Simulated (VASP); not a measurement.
A run of VASP 6.6.1 is set up as follows.

Contents of INCAR:

```
  ALGO = Normal
  EDIFF = 1E-6
  ENCUT = 600
  GGA = PE
  GGA_COMPAT = False
  ISIF = 2
  ISMEAR = -1
  LASPH = True
  LCHARG = True
  LELF = True
  LREAL = False
  LVHAR = True
  LWAVE = False
  NBANDS = 11
  NELM = 120
  PREC = Accurate
  SIGMA = 0.03
```

Contents of KPOINTS:

```
k-points
0
Gamma
  14 14 14
```

File POSCAR:

```
MgS
1.0
    0.0000000000      2.6144408669      2.6144408669
    2.6144408669      0.0000000000      2.6144408669
    2.6144408669      2.6144408669      0.0000000000
Mg S
1 1
Direct
    0.0000000000      0.0000000000      0.0000000000
    0.5000000000      0.5000000000      0.5000000000
```

Potentials or basis: VASP PAW PBE potentials, release 64 (Mg, S).

Run with:

```bash
$ cat potpaw_PBE.64/Mg/POTCAR potpaw_PBE.64/S/POTCAR > POTCAR
$ mpirun -np 1 vasp_std > vasp.out
```

Question: Estimate the pressure.

Answer: -0.2 GPa.

Question: What does it give for the band gap on the k mesh?

Answer: 2.74 eV (least direct gap 3.60 eV).

A k mesh can miss the band edges.

The PBE single point behind this (2 atoms in its input) needed 40 s on one MPI rank of Intel Xeon 8481C. The host was shared, so the time is rough.
